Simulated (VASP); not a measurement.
Write the native input for VASP 6.6.1 that does the following.

```yaml
Task: relaxation of the atoms
Functional: PBE
Dispersion: D3(BJ)
Potentials_or_basis: VASP PAW PBE potentials, release 64 (C)
Cutoff: 520 eV
k_mesh: 1 × 1 × 1
Occupations: fermi-dirac, width 0.02 eV
Spin: no spin polarisation
Dipole_correction: no
Further_INCAR_settings: LREAL = Auto; ALGO = Normal; EDIFF = 1e-07; IBRION = 2; EDIFFG = -0.08; NSW = 45
```

The structure of C lies in POSCAR:

```
C
1.0
    9.8640000000      0.0000000000      0.0000000000
   -4.9320000000      8.5424750000      0.0000000000
    0.0000000000      0.0000000000     11.0000000000
C
32
Direct
    0.0000000000      0.0000000000      0.0909091000
    0.1666667000      0.0833333000      0.0909091000
    0.0000000000      0.2500000000      0.0909091000
    0.1666667000      0.3333333000      0.0909091000
    0.0000000000      0.5000000000      0.0909091000
    0.1666667000      0.5833333000      0.0909091000
    0.0000000000      0.7500000000      0.0909091000
    0.1666667000      0.8333333000      0.0909091000
    0.2500000000      0.0000000000      0.0909091000
    0.4166667000      0.0833333000      0.0909091000
    0.2500000000      0.2500000000      0.0909091000
    0.4166667000      0.3333333000      0.0909091000
    0.2500000000      0.5000000000      0.0909091000
    0.4166667000      0.5833333000      0.0909091000
    0.2500000000      0.7500000000      0.0909091000
    0.4166667000      0.8333333000      0.0909091000
    0.5000000000      0.0000000000      0.0909091000
    0.6666667000      0.0833333000      0.0909091000
    0.5000000000      0.2500000000      0.0909091000
    0.6666667000      0.3333333000      0.0909091000
    0.5000000000      0.5000000000      0.0909091000
    0.6666667000      0.5833333000      0.0909091000
    0.5000000000      0.7500000000      0.0909091000
    0.6666667000      0.8333333000      0.0909091000
    0.7500000000      0.0000000000      0.0909091000
    0.9166667000      0.0833333000      0.0909091000
    0.7500000000      0.2500000000      0.0909091000
    0.9166667000      0.3333333000      0.0909091000
    0.7500000000      0.5000000000      0.0909091000
    0.9166667000      0.5833333000      0.0909091000
    0.7500000000      0.7500000000      0.0909091000
    0.9166667000      0.8333333000      0.0909091000
```

These files were run (other wordings do the same):

INCAR

```
PREC = Accurate ; ENCUT = 520
EDIFF = 1E-7 ; ISMEAR = -1
SIGMA = 0.02 ; LREAL = Auto
LASPH = T ; NELM = 80
ALGO = Normal ; ISIF = 2
LWAVE = F ; LCHARG = F
GGA = PE ; IVDW = 12
IBRION = 2 ; NSW = 45
EDIFFG = -0.08
```

KPOINTS

```
Automatic mesh
0
Gamma
  1 1 1
```

Potentials or basis: VASP PAW PBE potentials, release 64 (C).

Command:

```bash
$ cat potpaw_PBE.64/C/POTCAR > POTCAR
$ mpirun -np 1 vasp_gam > vasp.out
```

It gave:

```yaml
Band_gap_on_the_k_mesh: 4.04 eV
Dispersion_energy_per_atom: -0.089 eV
```

Caveat: the k points lie up to 0.74 Å⁻¹ apart; the relaxation stopped at its first step, so nothing moved.

Run time: 2.9 min on 1 thread of Intel(R) Xeon(R) Platinum 8488C (Sapphire Rapids), on a shared host, peak memory 0.87 GiB.
